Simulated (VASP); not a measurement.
The system is RuBrCl, a slab with vacuum.

```
Ru Cl Br
1.0
     3.66165    0.00000    0.00000
    -1.83082    3.17108    0.00000
     0.00000    0.00000   29.95563
Ru Cl Br
1 1 1
Direct
  0.00000 0.00000 0.30146
  0.33333 0.66667 0.34315
  0.66667 0.33333 0.25672
```

Base run:

```yaml
Program: VASP 6.6.1
Functional: r2SCAN
Potentials_or_basis: VASP PAW PBE potentials, release 64 (Ru_pv, Cl, Br)
Cutoff: 520 eV
k_mesh: 12 × 12 × 1
Occupations: gaussian, width 0.01 eV
Spin: no spin polarisation
```

Its results: band gap on the k mesh 1.62 eV; largest force 0.026 eV/Å.

Problem. The run is repeated on the same cell with these changes: functional from r2SCAN to LDA; potentials or basis from VASP PAW PBE potentials, release 64 (Ru_pv, Cl, Br) to VASP PAW LDA potentials, release 64 (Ru_pv, Cl, Br). What comes out?

Solution. Band gap on the k mesh 1.00 eV; largest force 0.929 eV/Å.

Caveats: the PAW data sets were made with another functional, which shifts forces and pressure a little (at least some runs).

A k mesh can miss the band edges.

Wall-clock times with 3 atoms in the input: LDA single point, 5.5 min; r2SCAN single point, 16 min. They ran on one MPI rank of virtual AMD Turin. Launch command: `mpirun -np 1 vasp_std > vasp.out`. Each time covers all that its run computed. The hosts were shared with other jobs.
